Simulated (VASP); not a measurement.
Write the native input for VASP 6.6.1 that does the following.

* Task: single point
* Functional: PBEsol
* Potentials or basis: VASP PAW PBE potentials, release 64 (Al, Co)
* Cutoff: 520 eV
* k mesh: 16 × 16 × 16
* Occupations: gaussian, width 0.15 eV
* Spin: no spin polarisation
* Dipole correction: no
* Further INCAR settings: ALGO = Normal; EDIFF = 1e-06; NBANDS = 13

The structure of AlCo lies in POSCAR:

```
AlCo
1.0
    2.7771121618      0.0000000000      0.0000000000
    0.0000000000      2.7771121618      0.0000000000
    0.0000000000      0.0000000000      2.8616942581
Al Co
1 1
Direct
    0.0000000000      0.0000000000      0.0000000000
    0.5000000000      0.5000000000      0.5000000000
```

This cell differs from its parent crystal: strain -0.015 along x and y, +0.015 along z.

These files were run (other wordings do the same):

INCAR

```
SYSTEM = AlCo
ALGO     = Normal         ! electronic algorithm
EDIFF    = 1E-6           ! SCF threshold, eV
ENCUT    = 520            ! plane-wave cutoff, eV
GGA      = PS             ! functional
ISIF     = 2              ! what is computed and relaxed
ISMEAR   = 0              ! smearing method
LASPH    = .TRUE.         ! aspherical terms in the spheres
LCHARG   = .TRUE.         ! write CHGCAR
LELF     = .TRUE.         ! ELF
LREAL    = .FALSE.        ! projectors in reciprocal space
LVHAR    = .TRUE.       
LWAVE    = .FALSE.        ! write WAVECAR
NBANDS   = 13             ! bands
NELM     = 60             ! most SCF steps
PREC     = Accurate       ! precision mode
SIGMA    = 0.15           ! smearing width, eV
```

KPOINTS

```
k-points
0
G
  16 16 16
  0 0 0
```

Potentials or basis: VASP PAW PBE potentials, release 64 (Al, Co).

Run with:

```console
$ cat potpaw_PBE.64/Al/POTCAR potpaw_PBE.64/Co/POTCAR > POTCAR
$ mpirun -np 1 vasp_std > vasp.out
```

Results of the run:

| Quantity | Value |
| --- | --- |
| Pressure | 4.1 GPa |
| Band gap on the k mesh | zero (bands 6 and 7 overlap by 2.60 eV) |

Caveat: the cell differs from its parent crystal (strain -0.015 along x and y, +0.015 along z); the cell stands under pressure; the PAW data sets were made with another functional, which shifts forces and pressure a little; the run has no spin polarisation.

Wall time 2.5 min on 1 thread of Intel Xeon 8259CL (shared host), peak memory 0.24 GiB.
